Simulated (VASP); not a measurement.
Here is a VASP 6.6.1 calculation.

Contents of POSCAR:

```
Li2IF
1.0
    1.8669027259      1.0778567913      5.6673405223
   -1.8669027259      1.0778567913      5.6673405223
    0.0000000000     -2.1557135827      5.6673405223
F I Li
1 1 2
Direct
    1.0000000000      0.0000000000      0.0000000000
    0.5000000000      0.5000000000      0.5000000000
    0.2720042945      0.2720042945      0.2720042945
    0.7279957055      0.7279957055      0.7279957055
```

The input INCAR.step1:

```
  ALGO = Normal
  EDIFF = 1E-4
  ENCUT = 520
  GGA = PE
  ISMEAR = 0
  LASPH = T
  LCHARG = F
  LREAL = F
  LWAVE = T
  NBANDS = 18
  NELM = 100
  PREC = Accurate
  SIGMA = 0.01
```

Contents of INCAR.step2:

```
  ALGO = Normal
  EDIFF = 1E-6
  ENCUT = 520
  ISIF = 2
  ISMEAR = 0
  ISTART = 1
  LASPH = T
  LCHARG = F
  LMIXTAU = T
  LREAL = F
  LWAVE = F
  METAGGA = R2SCAN
  NBANDS = 18
  NELM = 100
  PREC = Accurate
  SIGMA = 0.01
```

KPOINTS

```
k-points
0
Gamma
  6 6 6
```

Potentials or basis: VASP PAW PBE potentials, release 64 (F, I, Li_sv).

Command:

```console
$ cat potpaw_PBE.64/F/POTCAR potpaw_PBE.64/I/POTCAR potpaw_PBE.64/Li_sv/POTCAR > POTCAR
$ cp INCAR.step1 INCAR
$ mpirun -np 1 vasp_std > vasp.out
$ cp INCAR.step2 INCAR
$ mpirun -np 1 vasp_std > vasp.out
```

Q: Predict the largest force.

A: 0.073 eV/Å.

Q: Estimate the band gap on the k mesh.

A: 2.59 eV.

Forces in eV/Å, atoms in the order of the input:
```
F    0.000  0.000  0.000
I    0.000  0.000  0.000
Li   0.000  0.000  0.073
Li   0.000  0.000 -0.073
```

Caveat: the PAW data sets were made with another functional, which shifts forces and pressure a little; spin-orbit coupling is left out, which moves the levels of the heavy elements. A k mesh can miss the band edges.

Run time: the r2SCAN single point behind this (4 atoms in its input) took 4 min of wall time on one MPI rank of Intel Xeon Platinum 8488C (Sapphire Rapids). The host was shared with other jobs.
